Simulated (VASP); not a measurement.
Set up this calculation in VASP 6.6.1, as the native input.

| Quantity | Value |
| --- | --- |
| Task | single point |
| Functional | PBE |
| Potentials or basis | VASP PAW PBE potentials, release 64 (Rb_sv, Cd, Se, O) |
| Cutoff | 520 eV |
| k mesh | 6 × 6 × 6 |
| Occupations | fermi-dirac, width 0.02 eV |
| Spin | no spin polarisation |
| Dipole correction | no |
| Further INCAR settings | ALGO = Normal; EDIFF = 1e-06; NBANDS = 50 |

The structure of Rb2CdSe2O6 lies in POSCAR:

```
Rb2CdSe2O6
1.0
    2.8782234451      1.6617430808      6.5726214865
   -2.8782234451      1.6617430808      6.5726214865
    0.0000000000     -3.3234861616      6.5726214865
Rb Cd Se O
2 1 2 6
Direct
    0.8032716874      0.8032716874      0.8032716874
    0.1967283126      0.1967283126      0.1967283126
    0.0000000000      0.0000000000      0.0000000000
    0.6268345750      0.6268345750      0.6268345750
    0.3731654250      0.3731654250      0.3731654250
    0.7449463368      0.2811617129      0.7449463368
    0.7449463368      0.7449463368      0.2811617129
    0.2811617129      0.7449463368      0.7449463368
    0.2550536632      0.7188382871      0.2550536632
    0.7188382871      0.2550536632      0.2550536632
    0.2550536632      0.2550536632      0.7188382871
```

One way to write it, as run:

INCAR

```
  ALGO = Normal
  EDIFF = 1E-6
  ENCUT = 520
  GGA = PE
  ISIF = 2
  ISMEAR = -1
  LASPH = True
  LCHARG = True
  LELF = True
  LREAL = False
  LVHAR = True
  LWAVE = False
  NBANDS = 50
  NELM = 100
  PREC = Accurate
  SIGMA = 0.02
```

KPOINTS

```
k-points
0
Gamma
  6 6 6
```

Potentials or basis: VASP PAW PBE potentials, release 64 (Rb_sv, Cd, Se, O).

Run with:

```bash
$ cat potpaw_PBE.64/Rb_sv/POTCAR potpaw_PBE.64/Cd/POTCAR potpaw_PBE.64/Se/POTCAR potpaw_PBE.64/O/POTCAR > POTCAR
$ mpirun -np 1 vasp_std > vasp.out
```

Results of the run:

```yaml
Pressure: 4.8 GPa
Largest_force: 1.058 eV/Å
Band_gap_on_the_k_mesh: 3.84 eV (least direct gap 4.06 eV)
```

Caveat: the cell stands under pressure; forces of over 1 eV/Å act on the atoms, so gaps and moduli don't describe the material at rest.

It took 10 min on 1 thread of Intel(R) Xeon(R) Platinum 8488C (Sapphire Rapids) (shared host), peak memory 0.57 GiB.
